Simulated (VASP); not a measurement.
# ZnSe (F-43m) in VASP: single point with HSE06

Aim: the single point of ZnSe with HSE06.

Program: VASP 6.6.1. These are calculated values, not measurements. Logs are shortened: lines on timing, memory, paths and dates and some standing lists are left out, and cuts for length are marked.

**1. The cell of the first run**

The structure is cubic, space group F-43m (No. 216). The conventional cell has a = 5.665 Å, b = 5.665 Å, c = 5.665 Å, α = 90.00°, β = 90.00°, γ = 90.00°. Zn (site symmetry -43m) has 4 Se at 2.45 Å within 3.2 Å. Se (site symmetry -43m) has 4 Zn at 2.45 Å within 3.2 Å.

**2. Single point, HSE06**

POSCAR reads:

```
ZnSe
1.0
    0.0000000000      2.8324206839      2.8324206839
    2.8324206839      0.0000000000      2.8324206839
    2.8324206839      2.8324206839      0.0000000000
Zn Se
1 1
Direct
    0.0000000000      0.0000000000      0.0000000000
    0.2500000000      0.2500000000      0.2500000000
```

INCAR.step1 reads:

```
PREC = Accurate
ENCUT = 400
EDIFF = 1E-5
ISMEAR = 0
SIGMA = 0.01
LREAL = False
LASPH = True
NELM = 120
ALGO = Normal
ISIF = 2
LWAVE = True
NBANDS = 16
GGA = PE
GGA_COMPAT = False
```

INCAR.step2 reads:

```
PREC = Accurate
ENCUT = 400
EDIFF = 1E-6
ISMEAR = 0
SIGMA = 0.01
LREAL = False
LASPH = True
NELM = 120
ALGO = Normal
ISIF = 2
LWAVE = False
LCHARG = True
GGA = PE
LHFCALC = True
HFSCREEN = 0.2079
PRECFOCK = Normal
LELF = True
LVHAR = True
NBANDS = 16
ISTART = 1
GGA_COMPAT = False
```

KPOINTS reads:

```
regular mesh
0
Gamma
  4 4 4
```

Potentials or basis: VASP PAW PBE potentials, release 64 (Zn, Se).

Started as:

```sh
$ cat potpaw_PBE.64/Zn/POTCAR potpaw_PBE.64/Se/POTCAR > POTCAR
$ cp INCAR.step1 INCAR
$ mpirun -np 1 vasp_std > vasp.out
$ cp INCAR.step2 INCAR
$ mpirun -np 1 vasp_std > vasp.out
```

OUTCAR:

```text
PREC = Accurate
   ENCUT = 400
   EDIFF = 1E-6
   ISMEAR = 0
   LREAL = False
   LASPH = True
   NELM = 120
   ISIF = 2
   GGA = PE
   LHFCALC = True
   HFSCREEN = 0.2079
   PRECFOCK = Normal
   ISTART = 1

 ion  position               nearest neighbor table
   1  0.000  0.000  0.000-   2 2.45   2 2.45   2 2.45   2 2.45
   2  0.250  0.250  0.250-   1 2.45   1 2.45   1 2.45   1 2.45

  LATTYP: Found a face centered cubic cell.
 ALAT       =     5.6648413678

  Lattice vectors:

 A1 = (   0.0000000000,   2.8324206839,   2.8324206839)
 A2 = (   2.8324206839,   0.0000000000,   2.8324206839)
 A3 = (   2.8324206839,   2.8324206839,   0.0000000000)

Analysis of symmetry for initial positions (statically):
=====================================================================
 Subroutine PRICEL returns:
 Original cell was already a primitive cell.

 Routine SETGRP: Setting up the symmetry group for a
 face centered cubic supercell.

 Subroutine GETGRP returns: Found 24 space group operations
 (whereof 24 operations were pure point group operations)
 out of a pool of 48 trial point group operations.

The static configuration has the point symmetry T_d .

Analysis of symmetry for dynamics (positions and initial velocities):
=====================================================================
 Subroutine PRICEL returns:
 Original cell was already a primitive cell.

 Routine SETGRP: Setting up the symmetry group for a
 face centered cubic supercell.

 Subroutine GETGRP returns: Found 24 space group operations
 (whereof 24 operations were pure point group operations)
 out of a pool of 48 trial point group operations.

The dynamic configuration has the point symmetry T_d .

 Subroutine INISYM returns: Found 24 space group operations
 (whereof 24 operations are pure point group operations),
 and found     1 'primitive' translations

----------------------------------------------------------------------------------------

                                     Primitive cell

  volume of cell :      45.4468

  direct lattice vectors                    reciprocal lattice vectors
     0.000000000  2.832420684  2.832420684    -0.176527450  0.176527450  0.176527450
     2.832420684  0.000000000  2.832420684     0.176527450 -0.176527450  0.176527450
     2.832420684  2.832420684  0.000000000     0.176527450  0.176527450 -0.176527450

  length of vectors
     4.005647746  4.005647746  4.005647746     0.305754512  0.305754512  0.305754512

  position of ions in fractional coordinates (direct lattice)
     0.000000000  0.000000000  0.000000000
     0.250000000  0.250000000  0.250000000

  ion indices of the primitive-cell ions
   primitive index   ion index
                 1           1
                 2           2

----------------------------------------------------------------------------------------

 KPOINTS: regular mesh

Automatic generation of k-mesh.
 Grid dimensions read from file:
 generate k-points for:    4    4    4

 Generating k-lattice:

  Cartesian coordinates                     Fractional coordinates (reciprocal lattice)
    -0.044131862  0.044131862  0.044131862     0.250000000  0.000000000  0.000000000
     0.044131862 -0.044131862  0.044131862     0.000000000  0.250000000  0.000000000
     0.044131862  0.044131862 -0.044131862     0.000000000  0.000000000  0.250000000

  Length of vectors
     0.076438628  0.076438628  0.076438628

  Shift w.r.t. Gamma in fractional coordinates (k-lattice)
     0.000000000  0.000000000  0.000000000

 Subroutine IBZKPT returns following result:
 ===========================================

 Found      8 irreducible k-points:

 Following reciprocal coordinates:
            Coordinates               Weight
  0.000000  0.000000  0.000000      1.000000
  0.250000  0.000000  0.000000      8.000000
  0.500000  0.000000  0.000000      4.000000
  0.250000  0.250000  0.000000      6.000000
  0.500000  0.250000  0.000000     24.000000
 -0.250000  0.250000  0.000000     12.000000
  0.500000  0.500000  0.000000      3.000000
 -0.250000  0.500000  0.250000      6.000000
   k-points           NKPTS =      8   k-points in BZ     NKDIM =     64   number of bands    NBANDS=     16
   number of dos      NEDOS =    301   number of ions     NIONS =      2
   total plane-waves  NPLWV =  21952
   dimension x,y,z NGX =    28 NGY =   28 NGZ =   28
   dimension x,y,z NGXF=    56 NGYF=   56 NGZF=   56
   ions per type =               1   1
   NGX,Y,Z   is equivalent  to a cutoff of  11.62, 11.62, 11.62 a.u.
   NGXF,Y,Z  is equivalent  to a cutoff of  23.24, 23.24, 23.24 a.u.
 SYSTEM =  unknown system
   PREC   = accura    normal or accurate (medium, high low for compatibility)
   ISTART =      1    job   : 0-new  1-cont  2-samecut
   ICHARG =      0    charge: 1-file 2-atom 10-const
   ISPIN  =      1    spin polarized calculation?
   LNONCOLLINEAR =      F non collinear calculations
   LSORBIT =      F    spin-orbit coupling
   LASPH  =      T    aspherical Exc in radial PAW
   ENCUT  =  400.0 eV  29.40 Ry    5.42 a.u.   6.53  6.53  6.53*2*pi/ulx,y,z
   NELM   =    120;   NELMIN=  2; NELMDL=  0     # of ELM steps
   EDIFF  = 0.1E-05   stopping-criterion for ELM
   LREAL  =      F    real-space projection
   EDIFFG = 0.1E-04   stopping-criterion for IOM
   NSW    =      0    number of steps for IOM
   IBRION =     -1    ionic relax: 0-MD 1-quasi-New 2-CG
   NFREE  =      0    steps in history (QN), initial steepest desc. (CG)
   ISIF   =      2    stress and relaxation
   ISYM   =      3    0-nonsym 1-usesym 2-fastsym
   POTIM  = 0.5000    time-step for ionic-motion
   TEBEG  =    0.0;   TEEND  =   0.0 temperature during run
   PSTRESS=    0.0 pullay stress
   NELECT =      18.0000    total number of electrons
   NUPDOWN=      -1.0000    fix difference up-down
   EMIN   =  10.00;   EMAX   =-10.00  energy-range for DOS
   EFERMI =   0.00;   METHOD = LEGACY
   ISMEAR =     0;   SIGMA  =   0.01  broadening in eV -4-tet -1-fermi 0-gaus
   EFERMI_NEDOS =   21; number of points for ismear=-14 and -15
   IALGO  =     38    algorithm
   IMIX   =      1    mixing-type and parameters
     AMIX     =   0.40;   BMIX     =  1.00
     AMIX_MAG =   1.60;   BMIX_MAG =  1.00
  volume/ion in A,a.u.               =      22.72       153.35
  Fermi-wavevector in a.u.,A,eV,Ry     =   1.202259  2.271939 19.666213  1.445426
  Thomas-Fermi vector in A             =   2.338045
   LORBIT       =      0    0 simple, 1 ext, 2 COOP (PROOUT), +10 PAW based schemes
   GGA     = PE    functional components
   LHFCALC =     T    Hartree Fock is set to
   PRECFOCK=normal    Normal, Fast or Accurate (Low or Medium for compatibility)
   ENCUT4O =  -1.0   cutoff for four orbital integrals eV
   NKREDX  =     1    reduce k-point grid by
   NKREDY  =     1    reduce k-point grid by
   NKREDZ  =     1    reduce k-point grid by
   AEXX    =    0.2500 exact exchange contribution
   HFSCREEN=    0.2079 screening length (either q_TF or 0.3 A-1)
   HFSCREENC=   0.2079 screening length for correlation (either q_TF or 0.3 A-1)
   ENCUTFOCK=  -1.0 apply spherical cutoff to Coloumb kernel
   IVDW    =     0    specifies the selected vdW correction
   LEPSILON=     F    determine dielectric tensor
   LRPA    =     F    only Hartree local field effects (RPA)
 non-spin polarized calculation
 Gauss-broadening in eV      SIGMA  =   0.01
  energy-cutoff  :      400.00
  volume of cell :       45.45
 maximum number of plane-waves:       869
 NGX is ok and might be reduce to    28

 number of electron      18.0000014 magnetization

 Free energy of the ion-electron system (eV)
  ---------------------------------------------------
  ext. energy  EPLUGINS =         0.00000000
  ---------------------------------------------------
  free energy    TOTEN  =        -7.37231455 eV

  energy without entropy =       -7.37231455  energy(sigma->0) =       -7.37231455

 E-fermi :   1.0691     XC(G=0):  -7.7321

 val. band max:        0.9844301402   @ k =   0.0000   0.0000   0.0000
 cond. band min:       3.4173044153   @ k =   0.0000   0.0000   0.0000
 fundamental gap:      2.4328742751
 Fermi energy:         1.0691153303

 k-point     1 :       0.0000    0.0000    0.0000
  band No.  band energies     occupation
      1     -13.3849      2.00000
      2      -7.2051      2.00000
      3      -7.2051      2.00000
      4      -7.2051      2.00000
      5      -6.8747      2.00000
      6      -6.8747      2.00000
[... 8 lines left out ...]
     15      13.6866      0.00000
     16      13.6866      0.00000

 k-point     2 :       0.2500    0.0000    0.0000
  band No.  band energies     occupation
      1     -12.9870      2.00000
      2      -7.1584      2.00000
      3      -7.1584      2.00000
      4      -7.0933      2.00000
      5      -6.8746      2.00000
      6      -6.8746      2.00000
[... 8 lines left out ...]
     15      12.6055      0.00000
     16      12.9112      0.00000

 k-point     3 :       0.5000    0.0000    0.0000
  band No.  band energies     occupation
      1     -12.5216      2.00000
      2      -7.1241      2.00000
      3      -7.1241      2.00000
      4      -6.8602      2.00000
      5      -6.8602      2.00000
      6      -6.6888      2.00000
[... 8 lines left out ...]
     15      15.5020      0.00000
     16      15.5021      0.00000

 k-point     4 :       0.2500    0.2500    0.0000
  band No.  band energies     occupation
      1     -12.8537      2.00000
      2      -7.1464      2.00000
      3      -7.1042      2.00000
      4      -7.1042      2.00000
      5      -6.8924      2.00000
      6      -6.8532      2.00000
[... 8 lines left out ...]
     15      14.6016      0.00000
     16      16.2813      0.00000

 k-point     5 :       0.5000    0.2500    0.0000
  band No.  band energies     occupation
      1     -12.3863      2.00000
      2      -7.0990      2.00000
      3      -7.0522      2.00000
      4      -6.9475      2.00000
      5      -6.8514      2.00000
      6      -6.6788      2.00000
[... 8 lines left out ...]
     15      15.6674      0.00000
     16      16.5404      0.00000

 k-point     6 :      -0.2500    0.2500    0.0000
  band No.  band energies     occupation
      1     -12.5427      2.00000
      2      -7.1063      2.00000
      3      -7.0986      2.00000
      4      -6.9177      2.00000
      5      -6.8858      2.00000
      6      -6.7862      2.00000
[... 8 lines left out ...]
     15      14.4272      0.00000
     16      16.5454      0.00000

 k-point     7 :       0.5000    0.5000    0.0000
  band No.  band energies     occupation
      1     -12.2317      2.00000
      2      -7.0850      2.00000
      3      -6.9826      2.00000
      4      -6.9826      2.00000
      5      -6.8315      2.00000
      6      -6.6432      2.00000
[... 8 lines left out ...]
     15      16.2961      0.00000
     16      16.7958      0.00000

 k-point     8 :      -0.2500    0.5000    0.2500
  band No.  band energies     occupation
      1     -12.2277      2.00000
      2      -7.0675      2.00000
      3      -7.0320      2.00000
      4      -6.9098      2.00000
      5      -6.8845      2.00000
      6      -6.5328      2.00000
[... 8 lines left out ...]
     15      16.2655      0.00000
     16      16.4449      0.00000

------------------------ aborting loop because EDIFF is reached ----------------------------------------

  FORCE on cell =-STRESS in cart. coord.  units (eV):
  Direction    XX          YY          ZZ          XY          YZ          ZX
  --------------------------------------------------------------------------------------
  -------------------------------------------------------------------------------------
  Total        0.3578838      0.3578838      0.3578838      0.0000000      0.0000000     -0.0000000
  in kB       12.6168029     12.6168029     12.6168029      0.0000000      0.0000000     -0.0000000
  external PRESSURE =      12.6168029 kB  Pullay stress =       0.0000000 kB

 VOLUME and BASIS-vectors are now :
 -----------------------------------------------------------------------------
  energy-cutoff  :      400.00
  volume of cell :       45.45
      direct lattice vectors                 reciprocal lattice vectors
     0.000000000  2.832420684  2.832420684    -0.176527450  0.176527450  0.176527450
     2.832420684  0.000000000  2.832420684     0.176527450 -0.176527450  0.176527450
     2.832420684  2.832420684  0.000000000     0.176527450  0.176527450 -0.176527450

 POSITION                                       TOTAL-FORCE (eV/Angst)
 -----------------------------------------------------------------------------------
      0.00000      0.00000      0.00000         0.000000      0.000000      0.000000
      1.41621      1.41621      1.41621        -0.000000     -0.000000     -0.000000
 -----------------------------------------------------------------------------------
    total drift:                                0.000214      0.000190      0.000129

  FREE ENERGIE OF THE ION-ELECTRON SYSTEM (eV)
  ---------------------------------------------------
  free  energy   TOTEN  =        -7.3723145465 eV

  energy  without entropy=       -7.3723145465  energy(sigma->0) =       -7.37231455
```

It took 7.1 min on 1 thread of Intel Xeon 8481C, shared host; peak memory 0.26 GiB.

Results:

| Property | Result |
| --- | --- |
| Free energy | -7.3723 eV |
| Pressure | 1.3 GPa |
| Band gap on the k mesh | 2.43 eV |

Levels at points of the mesh, in eV from the valence-band top:
```csv
k point,band 7,band 8,band 9,band 10,band 11,band 12
"(0.00, 0.00, 0.00)",0.00,0.00,0.00,2.43,6.94,6.94
"(0.50, 0.00, 0.00)",-5.54,-0.91,-0.91,3.66,7.49,7.49
"(0.50, 0.50, 0.00)",-5.14,-2.31,-2.31,3.85,4.50,12.19
```

Caveat: the k points lie up to 0.48 Å⁻¹ apart; the PAW data sets were made with another functional, which shifts forces and pressure a little.
